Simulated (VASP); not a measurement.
# CrSi7O16 (a cell with a defect) in VASP: single point with PBE+U

Aim: the single point of CrSi7O16 (a cell with a defect) with PBE+U.

Everything below comes from runs of VASP 6.6.1. Logs are shortened: lines on timing, memory, paths and dates and some standing lists are left out, and cuts for length are marked.

## Step 1: The cell of the first run

The cell holds a defect, 24 atoms: a = 7.120 Å, b = 7.120 Å, c = 7.120 Å, α = 90.00°, β = 90.00°, γ = 90.00°.

## Step 2: Single point, PBE+U, collinear spin, ferromagnetic start

INCAR reads:

```
  PREC = Accurate
  ENCUT = 520
  EDIFF = 1E-6
  ISMEAR = 0
  SIGMA = 0.05
  LREAL = False
  LASPH = True
  NELM = 200
  ALGO = Normal
  ISIF = 2
  LWAVE = False
  LCHARG = False
  ISPIN = 2
  MAGMOM = 0 0 0 0 0 0 0 0 0 0 0 0 0 0 0 0 0 0 0 0 0 0 0 6
  LORBIT = 11
  NUPDOWN = 6.0
  LMAXMIX = 4
  LDAU = True
  LDAUTYPE = 2
  LDAUL = -1 -1 2
  LDAUU = 0 0 3.5
  LDAUJ = 0 0 0
  LDAUPRINT = 1
  GGA = PE
  NBANDS = 90
  GGA_COMPAT = False
```

KPOINTS reads:

```
Automatic mesh
0
Gamma
  1 1 1
```

POSCAR reads:

```
CrSi7O16
1.0
    7.1200000000      0.0000000000      0.0000000000
    0.0000000000      7.1200000000      0.0000000000
    0.0000000000      0.0000000000      7.1200000000
Si O Cr
7 16 1
Direct
    0.5000000000      0.0000000000      0.5000000000
    0.2500000000      0.2500000000      0.2500000000
    0.2500000000      0.7500000000      0.7500000000
    0.0000000000      0.0000000000      0.0000000000
    0.7500000000      0.2500000000      0.7500000000
    0.0000000000      0.5000000000      0.5000000000
    0.7500000000      0.7500000000      0.2500000000
    0.1250000000      0.1250000000      0.1250000000
    0.6250000000      0.8750000000      0.3750000000
    0.8750000000      0.8750000000      0.1250000000
    0.3750000000      0.1250000000      0.3750000000
    0.1250000000      0.6250000000      0.6250000000
    0.6250000000      0.3750000000      0.8750000000
    0.8750000000      0.3750000000      0.6250000000
    0.3750000000      0.6250000000      0.8750000000
    0.6250000000      0.1250000000      0.6250000000
    0.1250000000      0.8750000000      0.8750000000
    0.3750000000      0.8750000000      0.6250000000
    0.8750000000      0.1250000000      0.8750000000
    0.6250000000      0.6250000000      0.1250000000
    0.1250000000      0.3750000000      0.3750000000
    0.3750000000      0.3750000000      0.1250000000
    0.8750000000      0.6250000000      0.3750000000
    0.5000000000      0.5000000000      0.0000000000
```

Potentials or basis: VASP PAW PBE potentials, release 64 (Si, O, Cr_pv).

Command:

```bash
$ cat potpaw_PBE.64/Si/POTCAR potpaw_PBE.64/O/POTCAR potpaw_PBE.64/Cr_pv/POTCAR > POTCAR
$ mpirun -np 1 vasp_gam > vasp.out
```

OUTCAR:

```text
PREC = Accurate
   ENCUT = 520
   EDIFF = 1E-6
   ISMEAR = 0
   LREAL = False
   LASPH = True
   NELM = 200
   ISIF = 2
   ISPIN = 2
   LORBIT = 11
   NUPDOWN = 6.0
   GGA = PE

 ion  position               nearest neighbor table
   1  0.500  0.000  0.500-   9 1.54  11 1.54  16 1.54  18 1.54   2 3.08   3 3.08   5 3.08   7 3.08

   2  0.250  0.250  0.250-   8 1.54  11 1.54  21 1.54  22 1.54   4 3.08   6 3.08   1 3.08  24 3.08

   3  0.250  0.750  0.750-  12 1.54  15 1.54  17 1.54  18 1.54   4 3.08   6 3.08   1 3.08  24 3.08
[... 12 lines left out ...]
  11  0.375  0.125  0.375-   1 1.54   2 1.54
  12  0.125  0.625  0.625-   3 1.54   6 1.54
  13  0.625  0.375  0.875-   5 1.54  24 1.54
[... 8 lines left out ...]
  22  0.375  0.375  0.125-   2 1.54  24 1.54
  23  0.875  0.625  0.375-   6 1.54   7 1.54
  24  0.500  0.500  0.000-  13 1.54  15 1.54  20 1.54  22 1.54   2 3.08   3 3.08   5 3.08   7 3.08

  LATTYP: Found a simple cubic cell.
 ALAT       =     7.1200000000

  Lattice vectors:

 A1 = (   7.1200000000,   0.0000000000,   0.0000000000)
 A2 = (   0.0000000000,   7.1200000000,   0.0000000000)
 A3 = (   0.0000000000,   0.0000000000,   7.1200000000)

Analysis of symmetry for initial positions (statically):
=====================================================================
 Subroutine PRICEL returns:
 Original cell was already a primitive cell.

 Routine SETGRP: Setting up the symmetry group for a
 simple cubic supercell.

 Subroutine GETGRP returns: Found 24 space group operations
 (whereof  8 operations were pure point group operations)
 out of a pool of 48 trial point group operations.

The static configuration has the point symmetry D_2d.
 The point group associated with its full space group is T_d .

Analysis of symmetry for dynamics (positions and initial velocities):
=====================================================================
 Subroutine PRICEL returns:
 Original cell was already a primitive cell.

 Routine SETGRP: Setting up the symmetry group for a
 simple cubic supercell.

 Subroutine GETGRP returns: Found 24 space group operations
 (whereof  8 operations were pure point group operations)
 out of a pool of 48 trial point group operations.

The dynamic configuration has the point symmetry D_2d.
 The point group associated with its full space group is T_d .

Analysis of structural, dynamic, and magnetic symmetry:
=====================================================================
 Subroutine PRICEL returns:
 Original cell was already a primitive cell.

 Routine SETGRP: Setting up the symmetry group for a
 simple cubic supercell.

 Subroutine GETGRP returns: Found 24 space group operations
 (whereof  8 operations were pure point group operations)
 out of a pool of 48 trial point group operations.

The overall configuration has the point symmetry D_2d.
 The point group associated with its full space group is T_d .

 Subroutine INISYM returns: Found 24 space group operations
 (whereof  8 operations are pure point group operations),
 and found     1 'primitive' translations

----------------------------------------------------------------------------------------

                                     Primitive cell

  volume of cell :     360.9441

  direct lattice vectors                    reciprocal lattice vectors
     7.120000000  0.000000000  0.000000000     0.140449438  0.000000000  0.000000000
     0.000000000  7.120000000  0.000000000     0.000000000  0.140449438  0.000000000
     0.000000000  0.000000000  7.120000000     0.000000000  0.000000000  0.140449438

  length of vectors
     7.120000000  7.120000000  7.120000000     0.140449438  0.140449438  0.140449438

  position of ions in fractional coordinates (direct lattice)
     0.500000000  0.000000000  0.500000000
     0.250000000  0.250000000  0.250000000
     0.250000000  0.750000000  0.750000000
     0.000000000  0.000000000  0.000000000
     0.750000000  0.250000000  0.750000000
     0.000000000  0.500000000  0.500000000
[... 16 lines left out ...]
     0.875000000  0.625000000  0.375000000
     0.500000000  0.500000000  0.000000000

  ion indices of the primitive-cell ions
   primitive index   ion index
                 1           1
                 2           2
[... 87 lines left out ...]
   IALGO  =     38    algorithm
   IMIX   =      4    mixing-type and parameters
     AMIX     =   0.40;   BMIX     =  1.00
     AMIX_MAG =   1.60;   BMIX_MAG =  1.00
  volume/ion in A,a.u.               =      15.04       101.49
  Fermi-wavevector in a.u.,A,eV,Ry     =   1.182427  2.234464 19.022774  1.398134
  Thomas-Fermi vector in A             =   2.318682
   LORBIT       =     11    0 simple, 1 ext, 2 COOP (PROOUT), +10 PAW based schemes
 LDA+U is selected, type is set to LDAUTYPE =  2
   angular momentum for each species LDAUL =    -1   -1    2
   U (eV)           for each species LDAUU =   0.0  0.0  3.5
   J (eV)           for each species LDAUJ =   0.0  0.0  0.0
   GGA     = PE    functional components
   LHFCALC =     F    Hartree Fock is set to
   AEXX    =    0.0000 exact exchange contribution
   IVDW    =     0    specifies the selected vdW correction
   LEPSILON=     F    determine dielectric tensor
   LRPA    =     F    only Hartree local field effects (RPA)
 spin polarized calculation
 Gauss-broadening in eV      SIGMA  =   0.05
  energy-cutoff  :      520.00
  volume of cell :      360.94
 maximum number of plane-waves:      4886
 NGX is ok and might be reduce to    54

atom =  24  type =  3  l = 2

 onsite density matrix

spin component  1

  0.6450 -0.0000 -0.0000 -0.0000  0.0000
 -0.0000  0.6450  0.0000  0.0000  0.0000
 -0.0000  0.0000  0.9878  0.0000 -0.0000
 -0.0000  0.0000  0.0000  0.6450 -0.0000
  0.0000  0.0000 -0.0000 -0.0000  0.9878

spin component  2

  0.4105  0.0000  0.0000  0.0000 -0.0000
  0.0000  0.4105 -0.0000 -0.0000 -0.0000
  0.0000 -0.0000  0.1739 -0.0000 -0.0000
  0.0000 -0.0000 -0.0000  0.4105  0.0000
 -0.0000 -0.0000 -0.0000  0.0000  0.1739

 occupancies and eigenvectors

  o =  0.1739  v =  0.0000  0.0000  0.0000  0.0000  0.0000  0.0000 -0.0000  0.9986  0.0000  0.0536      0.0000  0.0000  0.0000  0.0000  0.0000  0.0000  0.0000  0.0000  0.0000  0.0000
  o =  0.1739  v =  0.0000  0.0000  0.0000  0.0000  0.0000  0.0000  0.0000 -0.0536  0.0000  0.9986      0.0000  0.0000  0.0000  0.0000  0.0000  0.0000  0.0000  0.0000  0.0000  0.0000
  o =  0.4105  v =  0.0000  0.0000  0.0000  0.0000  0.0000  1.0000  0.0000  0.0000  0.0000  0.0000      0.0000  0.0000  0.0000  0.0000  0.0000  0.0000  0.0000  0.0000  0.0000  0.0000
  o =  0.4105  v =  0.0000  0.0000  0.0000  0.0000  0.0000  0.0000  0.0813  0.0000  0.9967 -0.0000      0.0000  0.0000  0.0000  0.0000  0.0000  0.0000  0.0000  0.0000  0.0000  0.0000
  o =  0.4105  v =  0.0000  0.0000  0.0000  0.0000  0.0000  0.0000 -0.9967 -0.0000  0.0813 -0.0000      0.0000  0.0000  0.0000  0.0000  0.0000  0.0000  0.0000  0.0000  0.0000  0.0000
  o =  0.6450  v =  1.0000  0.0000  0.0000  0.0000  0.0000  0.0000  0.0000  0.0000  0.0000  0.0000      0.0000  0.0000  0.0000  0.0000  0.0000  0.0000  0.0000  0.0000  0.0000  0.0000
  o =  0.6450  v =  0.0000 -0.9961 -0.0000 -0.0882 -0.0000  0.0000  0.0000  0.0000  0.0000  0.0000      0.0000  0.0000  0.0000  0.0000  0.0000  0.0000  0.0000  0.0000  0.0000  0.0000
  o =  0.6450  v =  0.0000  0.0882 -0.0000 -0.9961  0.0000  0.0000  0.0000  0.0000  0.0000  0.0000      0.0000  0.0000  0.0000  0.0000  0.0000  0.0000  0.0000  0.0000  0.0000  0.0000
  o =  0.9878  v =  0.0000 -0.0000  0.9717 -0.0000  0.2362  0.0000  0.0000  0.0000  0.0000  0.0000      0.0000  0.0000  0.0000  0.0000  0.0000  0.0000  0.0000  0.0000  0.0000  0.0000
  o =  0.9878  v =  0.0000  0.0000 -0.2362  0.0000  0.9717  0.0000  0.0000  0.0000  0.0000  0.0000      0.0000  0.0000  0.0000  0.0000  0.0000  0.0000  0.0000  0.0000  0.0000  0.0000

 number of electron     136.0000079 magnetization       6.0000014

 Free energy of the ion-electron system (eV)
  ---------------------------------------------------
  ext. energy  EPLUGINS =         0.00000000
  ---------------------------------------------------
  free energy    TOTEN  =      -166.38212673 eV

  energy without entropy =     -166.30499577  energy(sigma->0) =     -166.34356125

 E-fermi :  -0.3926     XC(G=0):  -8.2429

 val. band max:        5.1273497314   @ k =   0.0000   0.0000   0.0000
 cond. band min:      -0.3774006630   @ k =   0.0000   0.0000   0.0000
 fundamental gap:     -5.5047503944
 Fermi energy:         6.5097199604

 spin component 1

 k-point     1 :       0.0000    0.0000    0.0000
  band No.  band energies     occupation
      1     -40.4421      1.00000
      2     -40.4421      1.00000
      3     -40.4420      1.00000
      4     -20.6510      1.00000
      5     -19.8249      1.00000
      6     -19.8249      1.00000
[... 72 lines left out ...]
     79       8.2151      0.00000
     80       9.3854      0.00000
 Fermi energy:        -0.3926291726

 spin component 2

 k-point     1 :       0.0000    0.0000    0.0000
  band No.  band energies     occupation
      1     -38.0019      1.00000
      2     -38.0019      1.00000
      3     -38.0019      1.00000
      4     -20.4980      1.00000
      5     -19.6801      1.00000
      6     -19.6801      1.00000
[... 72 lines left out ...]
     79       8.9360      0.00000
     80       9.6066      0.00000
 [bands above 80 left out]

------------------------ aborting loop because EDIFF is reached ----------------------------------------

  FORCE on cell =-STRESS in cart. coord.  units (eV):
  Direction    XX          YY          ZZ          XY          YZ          ZX
  --------------------------------------------------------------------------------------
  -------------------------------------------------------------------------------------
  Total       87.9640358     87.9640358     87.9640358      0.0000000      0.0000000      0.0000000
  in kB      390.4592791    390.4592791    390.4592791      0.0000000      0.0000000      0.0000000
  external PRESSURE =     390.4592791 kB  Pullay stress =       0.0000000 kB

 VOLUME and BASIS-vectors are now :
 -----------------------------------------------------------------------------
  energy-cutoff  :      520.00
  volume of cell :      360.94
      direct lattice vectors                 reciprocal lattice vectors
     7.120000000  0.000000000  0.000000000     0.140449438  0.000000000  0.000000000
     0.000000000  7.120000000  0.000000000     0.000000000  0.140449438  0.000000000
     0.000000000  0.000000000  7.120000000     0.000000000  0.000000000  0.140449438

 POSITION                                       TOTAL-FORCE (eV/Angst)
 -----------------------------------------------------------------------------------
      3.56000      0.00000      3.56000         0.000000      0.000000      0.000000
      1.78000      1.78000      1.78000         0.124187      0.124187     -0.124187
      1.78000      5.34000      5.34000         0.124187     -0.124187      0.124187
      0.00000      0.00000      0.00000         0.000000      0.000000      0.000000
      5.34000      1.78000      5.34000        -0.124187      0.124187      0.124187
      0.00000      3.56000      3.56000         0.000000      0.000000     -0.000000
[... 16 lines left out ...]
      6.23000      4.45000      2.67000         0.190209     -0.034615      0.190209
      3.56000      3.56000      0.00000         0.000000      0.000000      0.000000
 -----------------------------------------------------------------------------------
    total drift:                               -0.000000     -0.000000     -0.000000

  FREE ENERGIE OF THE ION-ELECTRON SYSTEM (eV)
  ---------------------------------------------------
  free  energy   TOTEN  =      -166.3821267320 eV

  energy  without entropy=     -166.3049957716  energy(sigma->0) =     -166.34356125

 total charge

# of ion       s       p       d       tot
------------------------------------------
    1        0.683   1.161   0.000   1.843
    2        0.691   1.172   0.000   1.863
    3        0.691   1.172   0.000   1.863
    4        0.683   1.161   0.000   1.843
    5        0.691   1.172   0.000   1.863
    6        0.683   1.161   0.000   1.843
[... 16 lines left out ...]
   23        1.569   3.779   0.000   5.348
   24        0.601   7.029   5.391  13.021
--------------------------------------------------
tot         30.629  75.288   5.391 111.308

 magnetization (x)

# of ion       s       p       d       tot
------------------------------------------
    1       -0.000  -0.004   0.000  -0.004
    2        0.003   0.005   0.000   0.008
    3        0.003   0.005   0.000   0.008
    4       -0.000  -0.004   0.000  -0.004
    5        0.003   0.005   0.000   0.008
    6       -0.000  -0.004   0.000  -0.004
[... 16 lines left out ...]
   23        0.008   0.083   0.000   0.091
   24        0.002   0.077   2.327   2.406
--------------------------------------------------
tot          0.138   1.924   2.327   4.389
```

It took 4.7 min on 1 thread of Intel Xeon (Emerald Rapids), shared host; peak memory 0.51 GiB.

What came out:

```yaml
Free_energy: -166.3821 eV
Pressure: 39.0 GPa
Largest_force: 11.963 eV/Å
Net_moment: 6.00 μB per cell
Site_moments: Si -0.00, +0.01 (each value once); O +0.09, +0.22 (each value once); Cr +2.41 μB
Valence_electrons_inside_the_program's_atomic_spheres: Si 1.84, 1.86 (each value once); O 5.35, 5.28 (each value once); Cr 13.02
```

Forces on the atoms (eV/Å):
```
Si   0.000  0.000  0.000
Si   0.124  0.124 -0.124
Si   0.124 -0.124  0.124
Si   0.000  0.000  0.000
Si  -0.124  0.124  0.124
Si   0.000  0.000  0.000
Si  -0.124 -0.124 -0.124
O   -0.190 -0.190 -0.035
O   -0.035  0.190  0.190
O    0.190  0.190 -0.035
O    0.035 -0.190  0.190
O   -0.190 -0.035 -0.190
O    6.907 -6.907 -6.907
O    0.190  0.035 -0.190
O   -6.907  6.907 -6.907
O   -0.035 -0.190 -0.190
O   -0.190  0.190  0.035
O    0.035  0.190 -0.190
O    0.190 -0.190  0.035
O    6.907  6.907  6.907
O   -0.190  0.035  0.190
O   -6.907 -6.907  6.907
O    0.190 -0.035  0.190
Cr   0.000  0.000  0.000
```

Eigenvalues of the final occupation matrices:
```csv
site,spin,trace,eigenvalues
site 24 d,1,3.91,0.65 0.65 0.65 0.99 0.99
site 24 d,2,1.58,0.17 0.17 0.41 0.41 0.41
```

Caveat: the k points lie up to 0.88 Å⁻¹ apart, too coarse for converged energies, forces and pressures; the total moment is fixed, so each spin has its own Fermi level and the state may be an excited one. The state reached can hang on the start; a lower one may exist.
